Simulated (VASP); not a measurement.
Write the native input for VASP 6.6.1 that does the following.

* Task: relaxation of cell and atoms
* Functional: revPBE
* Potentials or basis: VASP PAW PBE potentials, release 64 (Pt)
* Cutoff: 600 eV
* k mesh: 14 × 14 × 14
* Occupations: fermi-dirac, width 0.05 eV
* Spin: collinear spin
* Starting moments: [1.0] μB
* Dipole correction: no
* Further INCAR settings: ALGO = Normal; EDIFF = 1e-07; IBRION = 2; EDIFFG = -0.01; NSW = 80; ISIF = 3

The structure of Pt lies in POSCAR:

```
Pt
1.0
    0.0000000000      1.9615500000      1.9615500000
    1.9615500000      0.0000000000      1.9615500000
    1.9615500000      1.9615500000      0.0000000000
Pt
1
Direct
    0.0000000000      0.0000000000      0.0000000000
```

These files were run (other wordings do the same):

INCAR

```
PREC = Accurate ; ENCUT = 600
EDIFF = 1E-7 ; ISMEAR = -1
SIGMA = 0.05 ; LREAL = False
LASPH = True ; NELM = 150
ALGO = Normal ; ISIF = 3
LWAVE = False ; LCHARG = False
ISPIN = 2 ; MAGMOM = 1
LORBIT = 11 ; LMAXMIX = 4
GGA = RE ; IBRION = 2
NSW = 80 ; EDIFFG = -0.01
```

KPOINTS

```
regular mesh
0
Gamma
  14 14 14
```

Potentials or basis: VASP PAW PBE potentials, release 64 (Pt).

Launch:

```console
$ cat potpaw_PBE.64/Pt/POTCAR > POTCAR
$ mpirun -np 1 vasp_std > vasp.out
```

Results of the run:

```json
{
  "Relaxed volume": "15.80 Å³/atom",
  "Relaxed cell": "a = 2.817 Å, b = 2.817 Å, c = 2.817 Å, α = 60.00°, β = 60.00°, γ = 60.00°",
  "Space group after relaxing (to 0.1 Å)": "Fm-3m (No. 225)",
  "Energy gained by relaxing": "25.5 meV/atom",
  "Ionic steps": "4",
  "Pressure after relaxing": "-0.1 GPa",
  "Band gap on the k mesh": "zero (filled and empty bands overlap)",
  "Net moment": "0.00 μB per cell",
  "Valence electrons inside the program's atomic spheres": "Pt 9.18"
}
```

Caveat: the PAW data sets were made with another functional, which shifts forces and pressure a little; spin-orbit coupling is left out, which moves the levels of the heavy elements.

Wall time 36 s on 1 thread of Intel(R) Xeon(R) 6975P-C (Granite Rapids) (shared host), peak memory 0.18 GiB.
